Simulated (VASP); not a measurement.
A run of VASP 6.6.1 is set up as follows.

Contents of INCAR:

```
SYSTEM = K2ZnOsC6N6
PREC = Accurate ; ENCUT = 520
EDIFF = 1E-6 ; ISMEAR = 0
SIGMA = 0.1 ; LREAL = Auto
LASPH = .True. ; NELM = 60
ALGO = Normal ; ISIF = 2
LWAVE = .False. ; LCHARG = .False.
GGA = PE ; NBANDS = 60
```

File KPOINTS:

```
Automatic mesh
0
Gamma
  2 2 2
  0 0 0
```

The input POSCAR:

```
K2ZnOsC6N6
1.0
    0.0356367238      5.1548277346      5.1839004218
    5.4227902588     -0.2344996169      5.4399936759
    5.1661998190      5.1640709082      0.0257242275
K Zn Os C N
2 1 1 6 6
Direct
    0.2111002223      0.3646165610      0.2131663141
    0.7107734661      0.8720111237      0.7084218764
    0.0044387340     -0.0107232972      0.0027208146
    0.5054375782      0.4831032691      0.5055575174
    0.8798241203      0.1870056344      0.2073797217
    0.2904125056      0.7764593413      0.1290087833
    0.2086570212      0.1895022720      0.7229310169
    0.1299433320      0.7782253899      0.8033009821
    0.7241813214      0.1885124583      0.8800835373
    0.8013210391      0.7757909711      0.2927833989
    0.7484710788      0.2989261146      0.3166765780
    0.3763176174      0.6656184964      0.2633851167
    0.3171195130      0.3006114874      0.6354677253
    0.2629568288      0.6662591734      0.6944607109
    0.6354062262      0.2994121556      0.7479742234
    0.6936393954      0.6646688489      0.3766816829
```

Potentials or basis: VASP PAW PBE potentials, release 64 (K_sv, Zn, Os, C, N).

Run with:

```console
$ cat potpaw_PBE.64/K_sv/POTCAR potpaw_PBE.64/Zn/POTCAR potpaw_PBE.64/Os/POTCAR potpaw_PBE.64/C/POTCAR potpaw_PBE.64/N/POTCAR > POTCAR
$ mpirun -np 1 vasp_std > vasp.out
```

Task: Estimate the largest force.

Result: 0.322 eV/Å.

Task: Predict the pressure.

Result: 0.6 GPa.

Stress tensor (GPa, compression positive):
```
 0.67 -0.13  0.08
-0.13  0.67 -0.11
 0.08 -0.11  0.54
```

Caveat: the k points lie up to 0.53 Å⁻¹ apart.

The PBE single point behind this (16 atoms in its input) took 9.5 min (wall time) on one MPI rank of Intel Xeon 6975P-C (Granite Rapids). The host was shared with other jobs.
